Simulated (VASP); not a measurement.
# Mg3SnO4 (P4/mmm) in VASP: a series of runs, part 2 of 2

VASP 6.6.1. The steps go on from the part before.

**5. Relaxation of cell and atoms, PBE**

This run uses another cell than the first one, of 17.49 Å³/atom.

INCAR reads:

```
  PREC = Accurate
  ENCUT = 600
  EDIFF = 1E-7
  ISMEAR = 0
  SIGMA = 0.15
  LREAL = F
  LASPH = T
  NELM = 120
  ALGO = Normal
  ISIF = 3
  LWAVE = F
  LCHARG = F
  GGA = PE
  IBRION = 2
  NSW = 36
  EDIFFG = -0.08
  GGA_COMPAT = F
  NELMIN = 4
```

KPOINTS reads:

```
Automatic mesh
0
Gamma
  3 3 2
```

POSCAR reads:

```
Mg3SnO4
1.0
    4.2169759900      0.0000000000      0.0000000000
    0.0000000000      4.2169759900      0.0000000000
    0.0000000000      0.0000000000      7.8668664600
Mg Sn O
3 1 4
Direct
    0.0000000000      0.0000000000      0.5000000000
    0.5000000000      0.5000000000      0.8574286100
    0.5000000000      0.5000000000      0.1425713900
    0.0000000000      0.0000000000      0.0000000000
    0.5000000000      0.0000000000      0.6831867100
    0.0000000000      0.5000000000      0.6831867100
    0.5000000000      0.0000000000      0.3168132900
    0.0000000000      0.5000000000      0.3168132900
```

Potentials or basis: VASP PAW PBE potentials, release 64 (Mg, Sn_d, O).

Run with:

```bash
$ cat potpaw_PBE.64/Mg/POTCAR potpaw_PBE.64/Sn_d/POTCAR potpaw_PBE.64/O/POTCAR > POTCAR
$ mpirun -np 1 vasp_std > vasp.out
```

OUTCAR:

```text
PREC = Accurate
   ENCUT = 600
   EDIFF = 1E-7
   ISMEAR = 0
   LREAL = F
   LASPH = T
   NELM = 120
   ISIF = 3
   GGA = PE
   IBRION = 2
   NSW = 36
   EDIFFG = -0.08
   NELMIN = 4

 ion  position               nearest neighbor table
   1  0.000  0.000  0.500-   5 2.55   6 2.55   7 2.55   8 2.55   6 2.55   8 2.55   5 2.55   7 2.55

   2  0.500  0.500  0.857-   3 2.24   5 2.51   6 2.51   5 2.51   6 2.51   4 3.19   4 3.19   4 3.19
                             4 3.19
   3  0.500  0.500  0.143-   2 2.24   7 2.51   8 2.51   7 2.51   8 2.51   4 3.19   4 3.19   4 3.19
                             4 3.19
   4  0.000  0.000  0.000-   2 3.19   3 3.19   2 3.19   3 3.19   2 3.19   3 3.19   2 3.19   3 3.19

   5  0.500  0.000  0.683-   2 2.51   2 2.51   1 2.55   1 2.55
   6  0.000  0.500  0.683-   2 2.51   2 2.51   1 2.55   1 2.55
   7  0.500  0.000  0.317-   3 2.51   3 2.51   1 2.55   1 2.55
   8  0.000  0.500  0.317-   3 2.51   3 2.51   1 2.55   1 2.55

  LATTYP: Found a simple tetragonal cell.
 ALAT       =     4.2169759900
 C/A-ratio  =     1.8655231803

  Lattice vectors:

 A1 = (   4.2169759900,   0.0000000000,   0.0000000000)
 A2 = (   0.0000000000,   4.2169759900,   0.0000000000)
 A3 = (   0.0000000000,   0.0000000000,   7.8668664600)

Analysis of symmetry for initial positions (statically):
=====================================================================
 Subroutine PRICEL returns:
 Original cell was already a primitive cell.
[... 146 lines left out ...]
 conjugate gradient relaxation of ions
 non-spin polarized calculation
 Gauss-broadening in eV      SIGMA  =   0.15
  energy-cutoff  :      600.00
  volume of cell :      139.90
 maximum number of plane-waves:      4728
 NGX is ok and might be reduce to    36
   NGX = 17   NGY = 17   NGZ = 31

--------------------------------------- Ionic step        1  -------------------------------------------

 number of electron      44.0000013 magnetization

 Free energy of the ion-electron system (eV)
  ---------------------------------------------------
  ext. energy  EPLUGINS =         0.00000000
  ---------------------------------------------------
  free energy    TOTEN  =       -31.71013779 eV

  energy without entropy =      -31.59530888  energy(sigma->0) =      -31.65272333

 E-fermi :   1.4825     XC(G=0):  -9.0295

 val. band max:        1.4700020119   @ k =   0.0000   0.0000   0.5000
 cond. band min:       1.4835030026   @ k =   0.0000   0.0000   0.0000
 fundamental gap:      0.0135009907
 Fermi energy:         1.4825155370
[... 487 lines left out ...]
     26       7.1934      0.00000
     27       8.3878      0.00000

[... ionic steps 4 to 14 ...]

--------------------------------------- Ionic step       15  -------------------------------------------

 number of electron      44.0000013 magnetization

------------------------ aborting loop because EDIFF is reached ----------------------------------------
[... 79 lines left out ...]
--------------------------------------- Ionic step       17  -------------------------------------------

 number of electron      44.0000011 magnetization

 Free energy of the ion-electron system (eV)
  ---------------------------------------------------
  ext. energy  EPLUGINS =         0.00000000
  ---------------------------------------------------
  free energy    TOTEN  =       -42.33099593 eV

  energy without entropy =      -42.33099592  energy(sigma->0) =      -42.33099593

 E-fermi :   5.3899     XC(G=0): -10.3406

 val. band max:        4.8138219285   @ k =   0.3333   0.0000   0.5000
 cond. band min:       5.9663508388   @ k =   0.3333   0.3333   0.0000
 fundamental gap:      1.1525289103
 Fermi energy:         5.3899351718
[... 213 lines left out ...]
  FREE ENERGIE OF THE ION-ELECTRON SYSTEM (eV)
  ---------------------------------------------------
  free  energy   TOTEN  =       -42.3309959337 eV

  energy  without entropy=      -42.3309959189  energy(sigma->0) =      -42.33099593

 reached required accuracy - stopping structural energy minimisation
```

OSZICAR:

```text
N       E                     dE             d eps       ncg     rms          rms(c)
DAV:   1     0.430094611509E+03    0.43009E+03   -0.21859E+04   324   0.187E+03
DAV:   2     0.293205514073E+02   -0.40077E+03   -0.38909E+03   375   0.456E+02
DAV:   3    -0.376119471036E+02   -0.66932E+02   -0.63955E+02   432   0.164E+02
[... 205 lines left out ...]
DAV:   4    -0.423309978303E+02    0.88288E-04   -0.24240E-04   439   0.167E-01    0.159E-02
DAV:   5    -0.423309952976E+02    0.25326E-05   -0.38247E-05   401   0.481E-02    0.604E-03
DAV:   6    -0.423309954390E+02   -0.14138E-06   -0.34105E-06   370   0.164E-02    0.266E-03
DAV:   7    -0.423309958646E+02   -0.42559E-06   -0.24057E-07   321   0.408E-03    0.114E-03
DAV:   8    -0.423309959337E+02   -0.69125E-07   -0.72670E-08   171   0.280E-03
  17 F= -.42330996E+02 E0= -.42330996E+02  d E =-.832333E-02
```

CONTCAR:

```text
Mg3SnO4
   1.00000000000000
     3.9420438692585846   -0.0000000000000000    0.0000000000000000
    -0.0000000000000000    3.9420438692585846   -0.0000000000000000
    -0.0000000000000000   -0.0000000000000000    6.4877686639470795
  Mg              Sn              O
     3     1     4
Direct
     0.0000000000000000    0.0000000000000000    0.5000000000000000
     0.5000000000000000    0.5000000000000000    0.7289293275251488
     0.5000000000000000    0.5000000000000000    0.2710706724748512
     0.0000000000000000    0.0000000000000000    0.0000000000000000
     0.5000000000000000    0.0000000000000000    0.7200090185978418
     1.0000000000000000    0.5000000000000000    0.7200090185978418
     0.5000000000000000    0.0000000000000000    0.2799909814021582
     0.0000000000000000    0.5000000000000000    0.2799909814021582

  0.00000000E+00  0.00000000E+00  0.00000000E+00
  0.00000000E+00  0.00000000E+00  0.00000000E+00
  0.00000000E+00  0.00000000E+00  0.00000000E+00
  0.00000000E+00  0.00000000E+00  0.00000000E+00
  0.00000000E+00  0.00000000E+00  0.00000000E+00
  0.00000000E+00  0.00000000E+00  0.00000000E+00
  0.00000000E+00  0.00000000E+00  0.00000000E+00
  0.00000000E+00  0.00000000E+00  0.00000000E+00
```

Run time: 8.5 min. Hardware: 1 thread of Intel Xeon 8481C, shared host; peak memory 0.31 GiB.

Results:

```yaml
Free_energy: -42.3310 eV
Relaxed_volume: 12.60 Å³/atom
Relaxed_cell: a = 3.942 Å, b = 3.942 Å, c = 6.488 Å, α = 90.00°, β = 90.00°, γ = 90.00°
Space_group_after_relaxing_to_0.1_Å: P4/mmm (No. 123)
Energy_gained_by_relaxing: 1327.6 meV/atom
Ionic_steps: 17
Pressure_after_relaxing: 0.3 GPa
Largest_force_after_relaxing: 0.072 eV/Å
Band_gap_on_the_k_mesh: 1.15 eV (least direct gap 1.87 eV)
```

Forces in eV/Å, atoms in the order of the input:
```
Mg   0.000  0.000  0.000
Mg   0.000  0.000  0.072
Mg   0.000  0.000 -0.072
Sn   0.000  0.000  0.000
O    0.000  0.000 -0.029
O    0.000  0.000 -0.029
O    0.000  0.000  0.029
O    0.000  0.000  0.029
```

The path:
| step | energy change (eV) | largest force (eV/Å) | pressure (GPa) | volume (Å³) |
| --- | --- | --- | --- | --- |
| 1 | 0.0000 | 7.7254 | -14.08 | 139.90 |
| 2 | -6.7511 | 3.9132 | -7.90 | 110.97 |
| 3 | -7.6072 | 0.8322 | 19.04 | 92.00 |
| 4 | -7.9345 | 2.1391 | 5.80 | 98.54 |
| 5 | -7.9388 | 1.9008 | 7.90 | 97.30 |
| 6 | -9.4481 | 1.8515 | 0.55 | 102.42 |
| 7 | -7.3745 | 3.8294 | -12.03 | 115.43 |
| 8 | -10.0612 | 1.4847 | -5.33 | 106.45 |
| 9 | -10.1513 | 1.0139 | -7.44 | 108.27 |
| 10 | -10.0834 | 2.0199 | -1.40 | 100.96 |
| 11 | -10.3886 | 0.5900 | -4.81 | 104.69 |
| 12 | -10.5178 | 0.1833 | 4.80 | 97.83 |
| 13 | -10.5782 | 0.3266 | 0.94 | 100.23 |
| 14 | -10.6029 | 0.1894 | 0.09 | 101.07 |
| 15 | -10.6125 | 0.1137 | -0.81 | 102.05 |
| 16 | -10.6205 | 0.0815 | 0.03 | 101.09 |
| 17 | -10.6209 | 0.0722 | 0.28 | 100.82 |

Final structure:
```
Mg Sn O
1.0
     3.94204    0.00000    0.00000
     0.00000    3.94204    0.00000
     0.00000    0.00000    6.48777
Mg Sn O
3 1 4
Direct
  0.00000 0.00000 0.50000
  0.50000 0.50000 0.72893
  0.50000 0.50000 0.27107
  0.00000 0.00000 0.00000
  0.50000 0.00000 0.72001
  0.00000 0.50000 0.72001
  0.50000 0.00000 0.27999
  0.00000 0.50000 0.27999
```

Caveat: the k points lie up to 0.53 Å⁻¹ apart in the final cell; the volume moved by over 15 % at a fixed basis, so the end points are rough; spin-orbit coupling is left out, which moves the levels of the heavy elements; the relaxation stopped at a loose force limit of 0.08 eV/Å, so its end isn't a converged minimum. A k mesh can miss the band edges.

**6. Overview**

| task | cell | k mesh | gap on the mesh (eV) | pressure (GPa) | relaxed volume (Å³/atom) | largest force (eV/Å) |
| --- | --- | --- | --- | --- | --- | --- |
| relaxation of cell and atoms | relaxed from a = 5.321, b = 5.321, c = 4.491 Å, 8 atoms, atomic positions A | 2 × 2 × 3 | 0.03 | 0.0 | 21.53 | 0.06 |
| single point | a = 5.744, b = 5.744, c = 5.231 Å, 8 atoms, atomic positions B | 2 × 2 × 3 | 0.03 | -0.1 | - | - |
| single point | a = 3.960, b = 3.960, c = 6.511 Å, 8 atoms, atomic positions C | 3 × 3 × 2 | 1.16 | -1.2 | - | 0.01 |
| relaxation of cell and atoms | relaxed from a = 4.217, b = 4.217, c = 7.867 Å, 8 atoms, atomic positions D | 3 × 3 × 2 | 1.15 | 0.3 | 12.60 | 0.07 |

Alike in all rows: level PBE; potentials or basis VASP PAW PBE potentials, release 64 (Mg, Sn_d, O); no spin polarisation; cutoff (eV) 600; smearing gaussian 0.15 eV.

Caveats: all runs use coarse meshes; spin-orbit coupling is left out, which moves the levels of the heavy elements; the volume moved by over 15 % at a fixed basis, so the end points are rough (at least some runs); the smearing spreads over this small gap (at least some runs); semilocal functionals underestimate gaps, and a narrow one can read as zero (at least some runs); the relaxation stopped at a loose force limit of 0.08 eV/Å, so its end isn't a converged minimum (at least some runs).

Total energies depend on the potentials used, so only differences within one code and one set of settings carry meaning.

The gap in the log of VASP goes by the Fermi energy; the results here count the filled bands.